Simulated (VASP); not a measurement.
A run of VASP 6.6.1 is set up as follows.

File INCAR:

```
SYSTEM = Ga14SiN16
PREC     = Accurate       ! precision mode
ENCUT    = 520            ! plane-wave cutoff, eV
EDIFF    = 1E-7           ! SCF threshold, eV
ISMEAR   = 0              ! smearing method
SIGMA    = 0.01           ! smearing width, eV
LREAL    = Auto         
LASPH    = .TRUE.         ! aspherical terms in the spheres
NELM     = 150            ! most SCF steps
ALGO     = Normal         ! electronic algorithm
ISIF     = 2              ! what is computed and relaxed
LWAVE    = .FALSE.        ! write WAVECAR
LCHARG   = .FALSE.        ! write CHGCAR
ISPIN    = 2              ! spin polarisation
MAGMOM   = 0 0 0 0 0 0 0 0 0 0 0 0 0 0 0 0.04 0 0 0 0 0 0 0 0.44 0.01 0 0.03 0.3 0 0 0 ! initial moments
LORBIT   = 11             ! projections on sites
NUPDOWN  = 1.0            ! fixed moment
GGA      = PE             ! functional
IBRION   = 2              ! ionic algorithm
NSW      = 100            ! ionic steps
EDIFFG   = -0.03          ! ionic threshold
NELECT   = 267.0        
NCORE    = 2
```

The input KPOINTS:

```
Automatic mesh
0
Gamma
  1 1 1
  0.25 0.25 0.25
```

POSCAR

```
Ga14SiN16
1.0
    6.4372426900      0.0000000000      0.0000000000
   -3.2186213500      5.5748157000      0.0000000000
    0.0000000000      0.0000000000     10.4870679900
Si Ga N
1 14 16
Direct
    0.3333333300      0.1666666700      0.2495684300
    0.1666666700      0.3333333300      0.4995684300
    0.3333333300      0.1666666700      0.7495684300
    0.1666666700      0.3333333300      0.9995684300
    0.3333333300      0.6666666700      0.2495684300
    0.1666666700      0.8333333300      0.4995684300
    0.3333333300      0.6666666700      0.7495684300
    0.1666666700      0.8333333300      0.9995684300
    0.8333333300      0.1666666700      0.2495684300
    0.8333333300      0.1666666700      0.7495684300
    0.6666666700      0.3333333300      0.9995684300
    0.8333333300      0.6666666700      0.2495684300
    0.6666666700      0.8333333300      0.4995684300
    0.8333333300      0.6666666700      0.7495684300
    0.6666666700      0.8333333300      0.9995684300
    0.3333333300      0.1666666700      0.4379315700
    0.1666666700      0.3333333300      0.1879315700
    0.3333333300      0.1666666700      0.9379315700
    0.1666666700      0.3333333300      0.6879315700
    0.3333333300      0.6666666700      0.4379315700
    0.1666666700      0.8333333300      0.1879315700
    0.3333333300      0.6666666700      0.9379315700
    0.1666666700      0.8333333300      0.6879315700
    0.8333333300      0.1666666700      0.4379315700
    0.6666666700      0.3333333300      0.1879315700
    0.8333333300      0.1666666700      0.9379315700
    0.6666666700      0.3333333300      0.6879315700
    0.8333333300      0.6666666700      0.4379315700
    0.6666666700      0.8333333300      0.1879315700
    0.8333333300      0.6666666700      0.9379315700
    0.6666666700      0.8333333300      0.6879315700
```

Potentials or basis: VASP PAW PBE potentials, release 64 (Si, Ga_d, N).

The run is started by

```console
$ cat potpaw_PBE.64/Si/POTCAR potpaw_PBE.64/Ga_d/POTCAR potpaw_PBE.64/N/POTCAR > POTCAR
$ mpirun -np 4 vasp_std > vasp.out
```

(1) What does it give for the energy gained by relaxing?

## Answers

(1) 58.9 meV/atom.

Caveat: the k points lie up to 0.56 Å⁻¹ apart; the cell carries a net charge on a neutralising background, which shifts energy and pressure; the total moment is fixed, so each spin has its own Fermi level and the state may be an excited one.

Run time: the PBE relaxation behind this (31 atoms in its input) took 43 min on 4 MPI ranks of Intel Xeon 6975P-C (Granite Rapids). The host was shared with other jobs.
